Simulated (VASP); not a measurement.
# Ta (Im-3m) in VASP: settings compared

Ta is run at these levels: PBE-based screened hybrid with 25 % exact exchange, HF, LDA; tasks: single point.

All numbers are computed with VASP 6.6.1; they aren't measurements. Logs are shortened: lines on timing, memory, paths and dates and some standing lists are left out, and cuts for length are marked.

## (1) The cell of the first run

The structure is cubic, space group Im-3m (No. 229). The conventional cell has a = 3.327 Å, b = 3.327 Å, c = 3.327 Å, α = 90.00°, β = 90.00°, γ = 90.00°. Ta (site symmetry m-3m) has 14 Ta at 2.88 to 3.33 Å within 3.8 Å.

## (2) Single point, PBE-based screened hybrid with 25 % exact exchange

POSCAR

```
Ta
1.0
   -1.6635988805      1.6635988805      1.6635988805
    1.6635988805     -1.6635988805      1.6635988805
    1.6635988805      1.6635988805     -1.6635988805
Ta
1
Direct
    0.0000000000      0.0000000000      0.0000000000
```

INCAR.step1

```
SYSTEM = Ta
PREC     = Accurate       ! precision mode
ENCUT    = 520            ! plane-wave cutoff, eV
EDIFF    = 1E-5           ! SCF threshold, eV
ISMEAR   = -1             ! smearing method
SIGMA    = 0.05           ! smearing width, eV
LREAL    = .FALSE.        ! projectors in reciprocal space
LASPH    = .TRUE.         ! aspherical terms in the spheres
NELM     = 60             ! most SCF steps
ALGO     = Normal         ! electronic algorithm
ISIF     = 2              ! what is computed and relaxed
LWAVE    = .TRUE.         ! write WAVECAR
LCHARG   = .FALSE.        ! write CHGCAR
NBANDS   = 12             ! bands
GGA      = PE             ! functional
```

INCAR.step2

```
SYSTEM = Ta
PREC     = Accurate       ! precision mode
ENCUT    = 520            ! plane-wave cutoff, eV
EDIFF    = 1E-6           ! SCF threshold, eV
ISMEAR   = -1             ! smearing method
SIGMA    = 0.05           ! smearing width, eV
LREAL    = .FALSE.        ! projectors in reciprocal space
LASPH    = .TRUE.         ! aspherical terms in the spheres
NELM     = 60             ! most SCF steps
ALGO     = Normal         ! electronic algorithm
ISIF     = 2              ! what is computed and relaxed
LWAVE    = .FALSE.        ! write WAVECAR
LCHARG   = .FALSE.        ! write CHGCAR
GGA      = PE             ! functional
LHFCALC  = .TRUE.         ! exact exchange
AEXX     = 0.25           ! exact-exchange fraction
HFSCREEN = 0.3            ! screening, 1/A
PRECFOCK = Normal       
NBANDS   = 12             ! bands
ISTART   = 1
```

KPOINTS

```
Automatic mesh
0
G
  6 6 6
  0 0 0
```

Potentials or basis: VASP PAW PBE potentials, release 64 (Ta_pv).

Started as:

```bash
> cat potpaw_PBE.64/Ta_pv/POTCAR > POTCAR
> cp INCAR.step1 INCAR
> mpirun -np 1 vasp_std > vasp.out
> cp INCAR.step2 INCAR
> mpirun -np 1 vasp_std > vasp.out
```

OUTCAR:

```text
SYSTEM = Ta
   PREC = Accurate
   ENCUT = 520
   EDIFF = 1E-6
   ISMEAR = -1
   LREAL = .FALSE.
   LASPH = .TRUE.
   NELM = 60
   ISIF = 2
   GGA = PE
   LHFCALC = .TRUE.
   AEXX = 0.25
   HFSCREEN = 0.3
   PRECFOCK = Normal
   ISTART = 1

 ion  position               nearest neighbor table
   1  0.000  0.000  0.000-

  LATTYP: Found a body centered cubic cell.
 ALAT       =     3.3271977610

  Lattice vectors:

 A1 = (  -1.6635988805,   1.6635988805,   1.6635988805)
 A2 = (   1.6635988805,  -1.6635988805,   1.6635988805)
 A3 = (   1.6635988805,   1.6635988805,  -1.6635988805)

Analysis of symmetry for initial positions (statically):
=====================================================================
 Subroutine PRICEL returns:
 Original cell was already a primitive cell.

 Routine SETGRP: Setting up the symmetry group for a
 body centered cubic supercell.

 Subroutine GETGRP returns: Found 48 space group operations
 (whereof 48 operations were pure point group operations)
 out of a pool of 48 trial point group operations.

The static configuration has the point symmetry O_h .

Analysis of symmetry for dynamics (positions and initial velocities):
=====================================================================
 Subroutine PRICEL returns:
 Original cell was already a primitive cell.

 Routine SETGRP: Setting up the symmetry group for a
 body centered cubic supercell.

 Subroutine GETGRP returns: Found 48 space group operations
 (whereof 48 operations were pure point group operations)
 out of a pool of 48 trial point group operations.

The dynamic configuration has the point symmetry O_h .

 Subroutine INISYM returns: Found 48 space group operations
 (whereof 48 operations are pure point group operations),
 and found     1 'primitive' translations

----------------------------------------------------------------------------------------

                                     Primitive cell

  volume of cell :      18.4164

  direct lattice vectors                    reciprocal lattice vectors
    -1.663598880  1.663598880  1.663598880     0.000000000  0.300553220  0.300553220
     1.663598880 -1.663598880  1.663598880     0.300553220  0.000000000  0.300553220
     1.663598880  1.663598880 -1.663598880     0.300553220  0.300553220  0.000000000

  length of vectors
     2.881437784  2.881437784  2.881437784     0.425046440  0.425046440  0.425046440

  position of ions in fractional coordinates (direct lattice)
     0.000000000  0.000000000  0.000000000

  ion indices of the primitive-cell ions
   primitive index   ion index
                 1           1

----------------------------------------------------------------------------------------

 KPOINTS: Automatic mesh

Automatic generation of k-mesh.
 Grid dimensions read from file:
 generate k-points for:    6    6    6

 Generating k-lattice:

  Cartesian coordinates                     Fractional coordinates (reciprocal lattice)
     0.000000000  0.050092203  0.050092203     0.166666667  0.000000000  0.000000000
     0.050092203  0.000000000  0.050092203     0.000000000  0.166666667  0.000000000
     0.050092203  0.050092203  0.000000000     0.000000000  0.000000000  0.166666667

  Length of vectors
     0.070841073  0.070841073  0.070841073

  Shift w.r.t. Gamma in fractional coordinates (k-lattice)
     0.000000000  0.000000000  0.000000000

 Subroutine IBZKPT returns following result:
 ===========================================

 Found     16 irreducible k-points:

 Following reciprocal coordinates:
            Coordinates               Weight
  0.000000  0.000000  0.000000      1.000000
  0.166667  0.000000  0.000000     12.000000
  0.333333  0.000000  0.000000     12.000000
  0.500000  0.000000  0.000000      6.000000
  0.166667  0.166667  0.000000     24.000000
  0.333333  0.166667 -0.000000     48.000000
[... 8 lines left out ...]
  0.500000  0.500000  0.333333     12.000000
  0.500000  0.500000  0.500000      1.000000
   k-points           NKPTS =     16   k-points in BZ     NKDIM =    216   number of bands    NBANDS=     12
   number of dos      NEDOS =    301   number of ions     NIONS =      1
   total plane-waves  NPLWV =  13824
   dimension x,y,z NGX =    24 NGY =   24 NGZ =   24
   dimension x,y,z NGXF=    48 NGYF=   48 NGZF=   48
   ions per type =               1
   NGX,Y,Z   is equivalent  to a cutoff of  13.85, 13.85, 13.85 a.u.
   NGXF,Y,Z  is equivalent  to a cutoff of  27.69, 27.69, 27.69 a.u.
 SYSTEM =  Ta
   PREC   = accura    normal or accurate (medium, high low for compatibility)
   ISTART =      1    job   : 0-new  1-cont  2-samecut
   ICHARG =      0    charge: 1-file 2-atom 10-const
   ISPIN  =      1    spin polarized calculation?
   LNONCOLLINEAR =      F non collinear calculations
   LSORBIT =      F    spin-orbit coupling
   LASPH  =      T    aspherical Exc in radial PAW
   ENCUT  =  520.0 eV  38.22 Ry    6.18 a.u.   5.36  5.36  5.36*2*pi/ulx,y,z
   NELM   =     60;   NELMIN=  2; NELMDL=  0     # of ELM steps
   EDIFF  = 0.1E-05   stopping-criterion for ELM
   LREAL  =      F    real-space projection
   EDIFFG = 0.1E-04   stopping-criterion for IOM
   NSW    =      0    number of steps for IOM
   IBRION =     -1    ionic relax: 0-MD 1-quasi-New 2-CG
   NFREE  =      0    steps in history (QN), initial steepest desc. (CG)
   ISIF   =      2    stress and relaxation
   ISYM   =      3    0-nonsym 1-usesym 2-fastsym
   POTIM  = 0.5000    time-step for ionic-motion
   TEBEG  =    0.0;   TEEND  =   0.0 temperature during run
   PSTRESS=    0.0 pullay stress
   NELECT =      11.0000    total number of electrons
   NUPDOWN=      -1.0000    fix difference up-down
   EMIN   =  10.00;   EMAX   =-10.00  energy-range for DOS
   EFERMI =   0.00;   METHOD = LEGACY
   ISMEAR =    -1;   SIGMA  =   0.05  broadening in eV -4-tet -1-fermi 0-gaus
   EFERMI_NEDOS =   21; number of points for ismear=-14 and -15
   IALGO  =     38    algorithm
   IMIX   =      1    mixing-type and parameters
     AMIX     =   0.40;   BMIX     =  1.00
     AMIX_MAG =   1.60;   BMIX_MAG =  1.00
  volume/ion in A,a.u.               =      18.42       124.28
  Fermi-wavevector in a.u.,A,eV,Ry     =   1.378702  2.605369 25.862220  1.900820
  Thomas-Fermi vector in A             =   2.503739
   LORBIT       =      0    0 simple, 1 ext, 2 COOP (PROOUT), +10 PAW based schemes
   GGA     = PE    functional components
   LHFCALC =     T    Hartree Fock is set to
   PRECFOCK=normal    Normal, Fast or Accurate (Low or Medium for compatibility)
   ENCUT4O =  -1.0   cutoff for four orbital integrals eV
   NKREDX  =     1    reduce k-point grid by
   NKREDY  =     1    reduce k-point grid by
   NKREDZ  =     1    reduce k-point grid by
   AEXX    =    0.2500 exact exchange contribution
   HFSCREEN=    0.3000 screening length (either q_TF or 0.3 A-1)
   HFSCREENC=   0.3000 screening length for correlation (either q_TF or 0.3 A-1)
   ENCUTFOCK=  -1.0 apply spherical cutoff to Coloumb kernel
   IVDW    =     0    specifies the selected vdW correction
   LEPSILON=     F    determine dielectric tensor
   LRPA    =     F    only Hartree local field effects (RPA)
 non-spin polarized calculation
  energy-cutoff  :      520.00
  volume of cell :       18.42
 maximum number of plane-waves:       531
 NGX is ok and might be reduce to    24

 number of electron      11.0000000 magnetization

 Free energy of the ion-electron system (eV)
  ---------------------------------------------------
  ext. energy  EPLUGINS =         0.00000000
  ---------------------------------------------------
  free energy    TOTEN  =       -13.06806535 eV

  energy without entropy =      -13.04952285  energy(sigma->0) =      -13.05879410

 E-fermi :   4.9907     XC(G=0): -10.3928

 val. band max:        4.9654788771   @ k =  -0.3333   0.5000   0.1667
 cond. band min:       5.0179502803   @ k =   0.3333   0.0000   0.0000
 fundamental gap:      0.0524714031
 Fermi energy:         4.9907351944

 k-point     1 :       0.0000    0.0000    0.0000
  band No.  band energies     occupation
      1     -30.2883      2.00000
      2     -30.2882      2.00000
      3     -30.2882      2.00000
      4      -3.6243      2.00000
      5       6.1694      0.00000
      6       6.1694      0.00000
      7       6.1694      0.00000
      8       9.6993      0.00000
      9       9.6994      0.00000
     10      20.8574      0.00000
     11      20.8574      0.00000
     12      20.8574      0.00000

 k-point     2 :       0.1667    0.0000    0.0000
  band No.  band energies     occupation
      1     -30.6161      2.00000
      2     -30.3851      2.00000
      3     -30.2887      2.00000
      4      -2.3758      2.00000
      5       5.3673      0.00107
      6       5.6832      0.00000
      7       7.4012      0.00000
      8       8.9576      0.00000
      9       9.7158      0.00000
     10      21.4925      0.00000
     11      21.5901      0.00000
     12      22.9655      0.00000

 k-point     3 :       0.3333    0.0000    0.0000
  band No.  band energies     occupation
      1     -31.2290      2.00000
      2     -30.5739      2.00000
      3     -30.2897      2.00000
      4      -0.0853      2.00000
      5       4.0743      2.00000
      6       5.0180      0.73437
      7       9.4008      0.00000
      8      10.1140      0.00000
      9      10.6810      0.00000
     10      19.4890      0.00000
     11      20.2389      0.00000
     12      21.4959      0.00000
[... 166 lines left out ...]
 k-point    15 :       0.5000    0.5000    0.3333
  band No.  band energies     occupation
      1     -31.2187      2.00000
      2     -31.0076      2.00000
      3     -30.9218      2.00000
      4       1.7062      2.00000
      5       1.9558      2.00000
      6       8.3952      0.00000
      7       8.4047      0.00000
      8      12.6864      0.00000
      9      13.9795      0.00000
     10      16.0266      0.00000
     11      17.9531      0.00000
     12      21.4930      0.00000

 k-point    16 :       0.5000    0.5000    0.5000
  band No.  band energies     occupation
      1     -31.1158      2.00000
      2     -31.1158      2.00000
      3     -31.1158      2.00000
      4       1.0457      2.00000
      5       1.0457      2.00000
      6      12.4556      0.00000
      7      12.4556      0.00000
      8      12.4556      0.00000
      9      14.1481      0.00000
     10      14.1481      0.00000
     11      14.1481      0.00000
     12      21.4104      0.00000

------------------------ aborting loop because EDIFF is reached ----------------------------------------

  FORCE on cell =-STRESS in cart. coord.  units (eV):
  Direction    XX          YY          ZZ          XY          YZ          ZX
  --------------------------------------------------------------------------------------
  -------------------------------------------------------------------------------------
  Total       -0.1380536     -0.1380536     -0.1380536      0.0000000      0.0000000     -0.0000000
  in kB      -12.0102593    -12.0102593    -12.0102593      0.0000000      0.0000000     -0.0000000
  external PRESSURE =     -12.0102593 kB  Pullay stress =       0.0000000 kB

 VOLUME and BASIS-vectors are now :
 -----------------------------------------------------------------------------
  energy-cutoff  :      520.00
  volume of cell :       18.42
      direct lattice vectors                 reciprocal lattice vectors
    -1.663598880  1.663598880  1.663598880     0.000000000  0.300553220  0.300553220
     1.663598880 -1.663598880  1.663598880     0.300553220  0.000000000  0.300553220
     1.663598880  1.663598880 -1.663598880     0.300553220  0.300553220  0.000000000

 POSITION                                       TOTAL-FORCE (eV/Angst)
 -----------------------------------------------------------------------------------
      0.00000      0.00000      0.00000         0.000000      0.000000      0.000000
 -----------------------------------------------------------------------------------
    total drift:                               -0.000002     -0.000012     -0.000031

  FREE ENERGIE OF THE ION-ELECTRON SYSTEM (eV)
  ---------------------------------------------------
  free  energy   TOTEN  =       -13.0680653531 eV

  energy  without entropy=      -13.0495228473  energy(sigma->0) =      -13.05879410
```

Wall time 26 min (1 thread of AMD EPYC, shared host); peak memory 0.22 GiB.

What came out:

| Quantity | Value |
| --- | --- |
| Free energy | -13.0681 eV |
| Pressure | -1.2 GPa |
| Band gap on the k mesh | zero (an odd number of electrons rules out a gap without spin polarisation) |

Caveat: the k points lie up to 0.45 Å⁻¹ apart, too coarse for converged energies and pressures of a metal; the PAW data sets were made with another functional, which shifts forces and pressure a little; spin-orbit coupling is left out, which moves the levels of the heavy elements.

## (3) Single point, HF

This run uses another cell than the first one, of 19.54 Å³/atom.

POSCAR

```
Ta
1.0
   -1.6967941402      1.6967941402      1.6967941402
    1.6967941402     -1.6967941402      1.6967941402
    1.6967941402      1.6967941402     -1.6967941402
Ta
1
Direct
    0.0000000000      0.0000000000      0.0000000000
```

INCAR.step1

```
PREC = Accurate
ENCUT = 520
EDIFF = 1E-5
ISMEAR = -1
SIGMA = 0.05
LREAL = F
LASPH = T
NELM = 100
ALGO = Normal
ISIF = 2
LWAVE = T
LCHARG = F
GGA = PE
NBANDS = 12
```

INCAR.step2

```
PREC = Accurate
ENCUT = 520
EDIFF = 1E-6
ISMEAR = -1
SIGMA = 0.05
LREAL = F
LASPH = T
NELM = 100
ALGO = Normal
ISIF = 2
LWAVE = F
LCHARG = F
GGA = PE
LHFCALC = T
AEXX = 1.0
ALDAC = 0.0
AGGAC = 0.0
PRECFOCK = Normal
ISTART = 1
NBANDS = 12
```

KPOINTS

```
Automatic mesh
0
Gamma
  6 6 6
```

Potentials or basis: VASP PAW PBE potentials, release 64 (Ta_pv).

Started as:

```bash
> cat potpaw_PBE.64/Ta_pv/POTCAR > POTCAR
> cp INCAR.step1 INCAR
> mpirun -np 1 vasp_std > vasp.out
> cp INCAR.step2 INCAR
> mpirun -np 1 vasp_std > vasp.out
```

Run time: 42 min. Hardware: 1 thread of AMD EPYC, shared host; peak memory 0.13 GiB.

Results (log left out):

```
Free energy            : -20.6695 eV
Pressure               : -6.9 GPa
Band gap on the k mesh : zero (an odd number of electrons rules out a gap without spin polarisation)
```

Levels at points of the mesh, in eV from the Fermi level:
```tsv
k point	band 3	band 4	band 5	band 6	band 7	band 8
(0.00, 0.00, 0.00)	-44.04	-13.55	4.56	4.56	4.56	9.12
(0.50, 0.00, 0.00)	-44.04	-7.79	-3.28	1.26	8.82	9.93
(0.50, 0.50, 0.50)	-44.94	-6.64	-6.64	11.60	11.60	11.60
```

Caveat: the k points lie up to 0.44 Å⁻¹ apart, too coarse for converged energies and pressures of a metal; the PAW data sets were made with another functional, which shifts forces and pressure a little; spin-orbit coupling is left out, which moves the levels of the heavy elements.

## (4) Single point, LDA

This run uses another cell than the first one, of 17.23 Å³/atom.

INCAR

```
ALGO = Normal
EDIFF = 1E-6
ENCUT = 500
GGA_COMPAT = F
ISIF = 2
ISMEAR = -1
LASPH = T
LCHARG = F
LREAL = F
LWAVE = F
NBANDS = 12
NELM = 120
PREC = Accurate
SIGMA = 0.05
```

KPOINTS

```
k-points
0
Gamma
  11 11 11
```

POSCAR

```
Ta
1.0
   -1.6271506964      1.6271506964      1.6271506964
    1.6271506964     -1.6271506964      1.6271506964
    1.6271506964      1.6271506964     -1.6271506964
Ta
1
Direct
    0.0000000000      0.0000000000      0.0000000000
```

Potentials or basis: VASP PAW LDA potentials, release 64 (Ta_sv_GW).

Started as:

```bash
> cat potpaw_LDA.64/Ta_sv_GW/POTCAR > POTCAR
> mpirun -np 1 vasp_std > vasp.out
```

Run time: 7 s. Hardware: 1 thread of Intel Xeon Platinum 8259CL at 2.50GHz (Skylake/Cascade Lake), shared host; peak memory 0.14 GiB.

Results (log left out):

| Item | Value |
| --- | --- |
| Free energy | -15.3269 eV |
| Pressure | -1.0 GPa |
| Band gap on the k mesh | zero (an odd number of electrons rules out a gap without spin polarisation) |

Levels at points of the mesh, in eV from the Fermi level:
```
           k point  band 4  band 5  band 6  band 7  band 8  band 9
(0.00, 0.00, 0.00)  -32.74   -7.99    0.66    0.66    0.66    4.08
```

Caveat: spin-orbit coupling is left out, which moves the levels of the heavy elements.

## (5) Overview

| level | potentials or basis | cell | k mesh | cutoff (eV) | grid for exact exchange (PRECFOCK) | share of exact exchange | screening parameter | gap on the mesh (eV) | pressure (GPa) |
| --- | --- | --- | --- | --- | --- | --- | --- | --- | --- |
| PBE-based screened hybrid with 25 % exact exchange | VASP PAW PBE potentials, release 64 (Ta_pv) | a = 2.881 Å, angles 109.5°, 1 atom | 6 × 6 × 6 | 520 | Normal | 0.25 | 0.3 1/Å | none | -1.2 |
| HF | VASP PAW PBE potentials, release 64 (Ta_pv) | a = 2.939 Å, angles 109.5°, 1 atom | 6 × 6 × 6 | 520 | Normal | 1 | - | none | -6.9 |
| LDA | VASP PAW LDA potentials, release 64 (Ta_sv_GW) | a = 2.818 Å, angles 109.5°, 1 atom | 11 × 11 × 11 | 500 | - | - | - | none | -1.0 |

Alike in all rows: task single point; no spin polarisation; smearing fermi-dirac 0.05 eV.

Caveats: some runs use coarse meshes; spin-orbit coupling is left out, which moves the levels of the heavy elements; the PAW data sets were made with another functional, which shifts forces and pressure a little (at least some runs).

Absolute energies hang on the potentials; compare differences alone.

The gap in the log of VASP goes by the Fermi energy; the results here count the filled bands.